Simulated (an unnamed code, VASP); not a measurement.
**Two plane-wave programs on PtS2**

File INCAR:

```
PREC = Accurate
ENCUT = 500
EDIFF = 1E-6
ISMEAR = 0
SIGMA = 0.03
LREAL = F
LASPH = T
NELM = 120
ALGO = Normal
ISIF = 2
LWAVE = F
LCHARG = T
GGA = PE
IVDW = 12
LELF = T
LVHAR = T
NBANDS = 18
GGA_COMPAT = F
```

Contents of KPOINTS:

```
Automatic mesh
0
Gamma
  12 12 8
```

POSCAR

```
PtS2
1.0
    3.5832742325      0.0000000000      0.0000000000
   -1.7916371163      3.1032065141      0.0000000000
    0.0000000000      0.0000000000      4.6628322088
Pt S
1 2
Direct
    0.0035773087      0.0000000000      0.0000000000
    0.2840487995      0.6666666667      0.2587415406
    0.6941833996      0.3333333333      0.7412584594
```

Input for the unnamed code:

```yaml
crystal:
  lattice:
    - [3.5832742325, 0.0, 0.0]
    - [-1.7916371163, 3.1032065141, 0.0]
    - [0.0, 0.0, 4.6628322088]
  atoms:
    - { symbol: Pt, position: [0.0035773087, 0.0, 0.0] }
    - { symbol: S, position: [0.2840487995, 0.6666666667, 0.2587415406] }
    - { symbol: S, position: [0.6941833996, 0.3333333333, 0.7412584594] }
basis:
  ecutwfc: 420
kpoints:
  mp_grid: { grid: [12, 12, 8] }
hamiltonian:
  xc: pbe
  pseudopotentials: { kind: paw, paw: { folder: soft_1 } }
  dispersion: d3bj
scf:
  occupations: { method: gaussian, width: 0.03 }
output:
  forces: true
  stress: true
  eigenvalues: true
```

Change from the starting cell: mode 4 frozen in at -0.138 Å and mode 6 at -0.039 Å (largest displacements).

Alike in both runs: task single point; functional PBE; dispersion D3(BJ); k mesh 12 × 12 × 8; occupations gaussian, width 0.03 eV; no spin polarisation.

```csv
,VASP,unnamed code
version,VASP 6.6.1,unnamed code
potentials or method,"VASP PAW PBE potentials, release 64 (Pt, S)","scalar-relativistic, plane waves, PAW"
plane-wave cutoff (eV),500,420
valence electrons in the cell,22,30
```

```csv
,VASP,unnamed code,unnamed code less VASP
gap on the k mesh at the Fermi level (eV),none,none,-
pressure (GPa),1.7,2.2,+0.46
"traceless stress, the component that is largest in VASP (GPa)",8.37,8.45,+0.075
rms of the force components (eV/Å),0.772,0.779,+0.0077
```

Atom by atom the forces differ by 0.021 eV/Å (rms over components). A gap of «none» marks a metal or a gap that the smearing closes. VASP's potentials hold 22 valence electrons a cell and the unnamed code's 30, so a difference there can come from the potentials and not from the codes.

Spin-orbit coupling is off throughout.

How long it took:

- unnamed code: 17 s of wall time on 1 thread of an AMD EPYC 9R45 (Zen 5), started by `dft run input.yaml --threads 1 --pin off --max-ram 2048MiB --backend cpu --events-out ev --progress --plain --runs-dir out`.

Each time is that of a single run on a host shared with other jobs, which can slow it. A run may also have computed things that aren't shown. The unnamed code was a development build. These times show the scale of the cost.
